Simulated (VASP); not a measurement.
# TaS2 in VASP: single point with PBE+D3(BJ)

Aim: the single point of TaS2 with PBE+D3(BJ).

Program: VASP 6.6.1. These are calculated values, not measurements. Logs are shortened: lines on timing, memory, paths and dates and some standing lists are left out, and cuts for length are marked.

## (1) The cell of the first run

The cell holds a slab with vacuum, 3 atoms: a = 3.312 Å, b = 3.312 Å, c = 25.900 Å, α = 90.00°, β = 90.00°, γ = 120.00°.

## (2) Single point, PBE+D3(BJ)

The input, INCAR:

```
SYSTEM = TaS2
PREC     = Accurate       ! precision mode
ENCUT    = 400            ! plane-wave cutoff, eV
EDIFF    = 1E-6           ! SCF threshold, eV
ISMEAR   = 0              ! smearing method
SIGMA    = 0.04           ! smearing width, eV
LREAL    = .False.        ! projectors in reciprocal space
LASPH    = .True.         ! aspherical terms in the spheres
NELM     = 120            ! most SCF steps
ALGO     = Normal         ! electronic algorithm
ISIF     = 2              ! what is computed and relaxed
LWAVE    = .False.        ! write WAVECAR
LCHARG   = .False.        ! write CHGCAR
LDIPOL   = .True.       
IDIPOL   = 3            
DIPOL    = 0.5 0.5 0.364
GGA      = PE             ! functional
IVDW     = 12             ! dispersion correction
NBANDS   = 18             ! bands
GGA_COMPAT= .False.      
NELMDL   = -8
```

The input, KPOINTS:

```
Automatic mesh
0
Gamma
  12 12 1
  0 0 0
```

The input, POSCAR:

```
TaS2
1.0
    3.3117447885      0.0000000000      0.0000000000
   -1.6558723943      2.8680551177      0.0000000000
    0.0000000000      0.0000000000     25.9000000000
S Ta
2 1
Direct
    0.6666666667      0.3333333333      0.3040540136
    0.6666666667      0.3333333333      0.4248389931
    0.3333333333      0.6666666667      0.3645199059
```

Potentials or basis: VASP PAW PBE potentials, release 64 (S, Ta_pv).

Run with:

```bash
cat potpaw_PBE.64/S/POTCAR potpaw_PBE.64/Ta_pv/POTCAR > POTCAR
mpirun -np 1 vasp_std > vasp.out
```

OUTCAR:

```text
SYSTEM = TaS2
   PREC = Accurate
   ENCUT = 400
   EDIFF = 1E-6
   ISMEAR = 0
   LREAL = .False.
   LASPH = .True.
   NELM = 120
   ISIF = 2
   GGA = PE
   IVDW = 12
   NELMDL = -8
 IVDW          = 12

 ion  position               nearest neighbor table
   1  0.667  0.333  0.304-   3 2.47   3 2.47   3 2.47
   2  0.667  0.333  0.425-   3 2.47   3 2.47   3 2.47
   3  0.333  0.667  0.365-   2 2.47   2 2.47   2 2.47   1 2.47   1 2.47   1 2.47

  LATTYP: Found a hexagonal cell.
 ALAT       =     3.3117447885
 C/A-ratio  =     7.8206509420

  Lattice vectors:

 A1 = (   3.3117447885,   0.0000000000,   0.0000000000)
 A2 = (  -1.6558723943,   2.8680551177,   0.0000000000)
 A3 = (   0.0000000000,   0.0000000000,  25.9000000000)

Analysis of symmetry for initial positions (statically):
=====================================================================
 Subroutine PRICEL returns:
 Original cell was already a primitive cell.

 Routine SETGRP: Setting up the symmetry group for a
 hexagonal supercell.

 Subroutine GETGRP returns: Found  6 space group operations
 (whereof  6 operations were pure point group operations)
 out of a pool of 24 trial point group operations.

The static configuration has the point symmetry C_3v.

Analysis of symmetry for dynamics (positions and initial velocities):
=====================================================================
 Subroutine PRICEL returns:
 Original cell was already a primitive cell.

 Routine SETGRP: Setting up the symmetry group for a
 hexagonal supercell.

 Subroutine GETGRP returns: Found  6 space group operations
 (whereof  6 operations were pure point group operations)
 out of a pool of 24 trial point group operations.

The dynamic configuration has the point symmetry C_3v.

 Subroutine INISYM returns: Found  6 space group operations
 (whereof  6 operations are pure point group operations),
 and found     1 'primitive' translations

----------------------------------------------------------------------------------------

                                     Primitive cell

  volume of cell :     246.0051

  direct lattice vectors                    reciprocal lattice vectors
     3.311744788  0.000000000  0.000000000     0.301955635  0.174334167  0.000000000
    -1.655872394  2.868055118  0.000000000     0.000000000  0.348668334  0.000000000
     0.000000000  0.000000000 25.900000000     0.000000000  0.000000000  0.038610039

  length of vectors
     3.311744788  3.311744789 25.900000000     0.348668334  0.348668334  0.038610039

  position of ions in fractional coordinates (direct lattice)
     0.666666667  0.333333333  0.304054014
     0.666666667  0.333333333  0.424838993
     0.333333333  0.666666667  0.364519906

  ion indices of the primitive-cell ions
   primitive index   ion index
                 1           1
                 2           2
                 3           3

----------------------------------------------------------------------------------------

 KPOINTS: Automatic mesh

Automatic generation of k-mesh.
 Grid dimensions read from file:
 generate k-points for:   12   12    1

 Generating k-lattice:

  Cartesian coordinates                     Fractional coordinates (reciprocal lattice)
     0.025162970  0.014527847  0.000000000     0.083333333 -0.000000000  0.000000000
     0.000000000  0.029055695  0.000000000     0.000000000  0.083333333  0.000000000
     0.000000000  0.000000000  0.038610039     0.000000000  0.000000000  1.000000000

  Length of vectors
     0.029055695  0.029055695  0.038610039

  Shift w.r.t. Gamma in fractional coordinates (k-lattice)
     0.000000000  0.000000000  0.000000000

 Subroutine IBZKPT returns following result:
 ===========================================

 Found     19 irreducible k-points:

 Following reciprocal coordinates:
            Coordinates               Weight
  0.000000  0.000000  0.000000      1.000000
  0.083333  0.000000  0.000000      6.000000
  0.166667  0.000000  0.000000      6.000000
  0.250000  0.000000  0.000000      6.000000
  0.333333 -0.000000  0.000000      6.000000
  0.416667  0.000000  0.000000      6.000000
[... 11 lines left out ...]
  0.333333  0.250000  0.000000     12.000000
  0.333333  0.333333  0.000000      2.000000
   k-points           NKPTS =     19   k-points in BZ     NKDIM =     19   number of bands    NBANDS=     18
   number of dos      NEDOS =    301   number of ions     NIONS =      3
   total plane-waves  NPLWV = 103680
   dimension x,y,z NGX =    24 NGY =   24 NGZ =  180
   dimension x,y,z NGXF=    48 NGYF=   48 NGZF=  360
   ions per type =               2   1
   NGX,Y,Z   is equivalent  to a cutoff of  12.05, 12.05, 11.55 a.u.
   NGXF,Y,Z  is equivalent  to a cutoff of  24.10, 24.10, 23.11 a.u.
 SYSTEM =  TaS2
   PREC   = accura    normal or accurate (medium, high low for compatibility)
   ISTART =      0    job   : 0-new  1-cont  2-samecut
   ICHARG =      2    charge: 1-file 2-atom 10-const
   ISPIN  =      1    spin polarized calculation?
   LNONCOLLINEAR =      F non collinear calculations
   LSORBIT =      F    spin-orbit coupling
   LASPH  =      T    aspherical Exc in radial PAW
   ENCUT  =  400.0 eV  29.40 Ry    5.42 a.u.   5.40  5.40 42.24*2*pi/ulx,y,z
   NELM   =    120;   NELMIN=  2; NELMDL= -8     # of ELM steps
   EDIFF  = 0.1E-05   stopping-criterion for ELM
   LREAL  =      F    real-space projection
   EDIFFG = 0.1E-04   stopping-criterion for IOM
   NSW    =      0    number of steps for IOM
   IBRION =     -1    ionic relax: 0-MD 1-quasi-New 2-CG
   NFREE  =      0    steps in history (QN), initial steepest desc. (CG)
   ISIF   =      2    stress and relaxation
   ISYM   =      2    0-nonsym 1-usesym 2-fastsym
   POTIM  = 0.5000    time-step for ionic-motion
   TEBEG  =    0.0;   TEEND  =   0.0 temperature during run
   PSTRESS=    0.0 pullay stress
   NELECT =      23.0000    total number of electrons
   NUPDOWN=      -1.0000    fix difference up-down
   EMIN   =  10.00;   EMAX   =-10.00  energy-range for DOS
   EFERMI =   0.00;   METHOD = LEGACY
   ISMEAR =     0;   SIGMA  =   0.04  broadening in eV -4-tet -1-fermi 0-gaus
   EFERMI_NEDOS =   21; number of points for ismear=-14 and -15
   IALGO  =     38    algorithm
   IMIX   =      4    mixing-type and parameters
     AMIX     =   0.40;   BMIX     =  1.00
     AMIX_MAG =   1.60;   BMIX_MAG =  1.00
  volume/ion in A,a.u.               =      82.00       553.37
  Fermi-wavevector in a.u.,A,eV,Ry     =   0.743024  1.404111  7.511564  0.552084
  Thomas-Fermi vector in A             =   1.838041
   LORBIT       =      0    0 simple, 1 ext, 2 COOP (PROOUT), +10 PAW based schemes
   GGA     = PE    functional components
   LHFCALC =     F    Hartree Fock is set to
   AEXX    =    0.0000 exact exchange contribution
   IVDW    =    12    specifies the selected vdW correction
   LEPSILON=     F    determine dielectric tensor
   LRPA    =     F    only Hartree local field effects (RPA)
 non-spin polarized calculation
 Gauss-broadening in eV      SIGMA  =   0.04
  energy-cutoff  :      400.00
  volume of cell :      246.01
 maximum number of plane-waves:      4549
 NGX is ok and might be reduce to    24
   NGX = 11   NGY = 11   NGZ = 85

 number of electron      22.9999994 magnetization

 dipolmoment           0.000000      0.000000     -0.000465 electrons x Angstroem

 Free energy of the ion-electron system (eV)
  ---------------------------------------------------
  ext. energy  EPLUGINS =         0.00000000
  ---------------------------------------------------
  free energy    TOTEN  =       -23.20865850 eV

  energy without entropy =      -23.20715572  energy(sigma->0) =      -23.20790711

 E-fermi :  -3.3963     XC(G=0):  -2.8632

 val. band max:       -3.4535722608   @ k =   0.1667   0.1667   0.0000
 cond. band min:      -3.3912051663   @ k =   0.2500   0.0000   0.0000
 fundamental gap:      0.0623670944
 Fermi energy:        -3.3962540541

 k-point     1 :       0.0000    0.0000    0.0000
  band No.  band energies     occupation
      1     -37.9022      2.00000
      2     -37.7820      2.00000
      3     -37.7820      2.00000
      4     -17.4704      2.00000
      5     -15.8972      2.00000
      6      -9.0346      2.00000
[... 10 lines left out ...]
     17       1.3302      0.00000
     18       2.1980      0.00000

 k-point     2 :       0.0833    0.0000    0.0000
  band No.  band energies     occupation
      1     -37.8981      2.00000
      2     -37.8039      2.00000
      3     -37.7870      2.00000
      4     -17.3702      2.00000
      5     -15.8670      2.00000
      6      -8.9128      2.00000
[... 10 lines left out ...]
     17       1.7677      0.00000
     18       2.3284      0.00000

 k-point     3 :       0.1667    0.0000    0.0000
  band No.  band energies     occupation
      1     -37.8869      2.00000
      2     -37.8633      2.00000
      3     -37.8007      2.00000
      4     -17.0868      2.00000
      5     -15.7816      2.00000
      6      -8.5819      2.00000
[... 10 lines left out ...]
     17       2.4920      0.00000
     18       2.6995      0.00000

 k-point     4 :       0.2500    0.0000    0.0000
  band No.  band energies     occupation
      1     -37.9433      2.00000
      2     -37.8715      2.00000
      3     -37.8193      2.00000
      4     -16.6721      2.00000
      5     -15.6575      2.00000
      6      -8.2362      2.00000
[... 270 lines left out ...]
      4     -15.7131      2.00000
      5     -15.3577      2.00000
      6      -8.4460      2.00000
[... 10 lines left out ...]
     17       3.7670      0.00000
     18       4.7208      0.00000

 k-point    18 :       0.3333    0.2500    0.0000
  band No.  band energies     occupation
      1     -38.0454      2.00000
      2     -37.9480      2.00000
      3     -37.8349      2.00000
      4     -15.5132      2.00000
      5     -15.2911      2.00000
      6      -8.4017      2.00000
[... 10 lines left out ...]
     17       3.3520      0.00000
     18       4.5513      0.00000

 k-point    19 :       0.3333    0.3333    0.0000
  band No.  band energies     occupation
      1     -38.0219      2.00000
      2     -37.9848      2.00000
      3     -37.8328      2.00000
      4     -15.4407      2.00000
      5     -15.2630      2.00000
      6      -8.3979      2.00000
[... 10 lines left out ...]
     17       3.6853      0.00000
     18       3.9004      0.00000

------------------------ aborting loop because EDIFF is reached ----------------------------------------

 vacuum level on the upper side and lower side of the slab       (xc-potential included)        -0.013        -0.004

 Edisp (eV)   -0.86606

 E8    (eV) :    -0.3949

  FORCE on cell =-STRESS in cart. coord.  units (eV):
  Direction    XX          YY          ZZ          XY          YZ          ZX
  --------------------------------------------------------------------------------------
  -------------------------------------------------------------------------------------
  Total       0.02263     0.02263     0.19646    -0.00000     0.00000     0.00000
  in kB       0.14737     0.14737     1.27950    -0.00000     0.00000     0.00000
  external pressure =        0.52 kB  Pullay stress =        0.00 kB

 VOLUME and BASIS-vectors are now :
 -----------------------------------------------------------------------------
  energy-cutoff  :      400.00
  volume of cell :      246.01
      direct lattice vectors                 reciprocal lattice vectors
     3.311744788  0.000000000  0.000000000     0.301955635  0.174334167  0.000000000
    -1.655872394  2.868055118  0.000000000     0.000000000  0.348668334  0.000000000
     0.000000000  0.000000000 25.900000000     0.000000000  0.000000000  0.038610039

 POSITION                                       TOTAL-FORCE (eV/Angst)
 -----------------------------------------------------------------------------------
      1.65587      0.95602      7.87500         0.000000     -0.000000     -0.048618
      1.65587      0.95602     11.00333        -0.000000     -0.000000      0.093813
     -0.00000      1.91204      9.44107         0.000000      0.000000     -0.045195
 -----------------------------------------------------------------------------------
    total drift:                               -0.000000      0.000000     -0.000164

  FREE ENERGIE OF THE ION-ELECTRON SYSTEM (eV)
  ---------------------------------------------------
  free  energy   TOTEN  =       -24.0747151447 eV

  energy  without entropy=      -24.0732123660  energy(sigma->0) =      -24.07396376

 vacuum level on the upper side and lower side of the slab         2.479         2.488
```

Wall time 91 s (1 thread of Intel Xeon 8481C, shared host); peak memory 0.33 GiB.

What came out:

```yaml
Free_energy: -24.0747 eV
Largest_force: 0.094 eV/Å
Band_gap_on_the_k_mesh: zero (an odd number of electrons rules out a gap without spin polarisation)
Dispersion_energy_per_atom: -0.289 eV
```

Forces in eV/Å, atoms in the order of the input:
```
S    0.000  0.000 -0.049
S    0.000  0.000  0.094
Ta   0.000  0.000 -0.045
```

Levels at points of the mesh, in eV from the Fermi level:
```tsv
k point	band 7	band 8	band 9	band 10	band 11	band 12	band 13	band 14	band 15	band 16
(0.00, 0.00, 0.00)	-2.41	-2.41	-1.59	-1.26	-1.26	0.99	3.32	3.32	3.39	3.39
(0.50, 0.00, 0.00)	-4.43	-3.83	-2.90	-1.59	-1.22	-0.28	3.71	4.08	4.50	5.32
```

Caveat: spin-orbit coupling is left out, which moves the levels of the heavy elements; an odd number of electrons without spin polarisation forces a metal; a magnetic or distorted state may lie lower.

The gap in the log of VASP goes by the Fermi energy; the results here count the filled bands.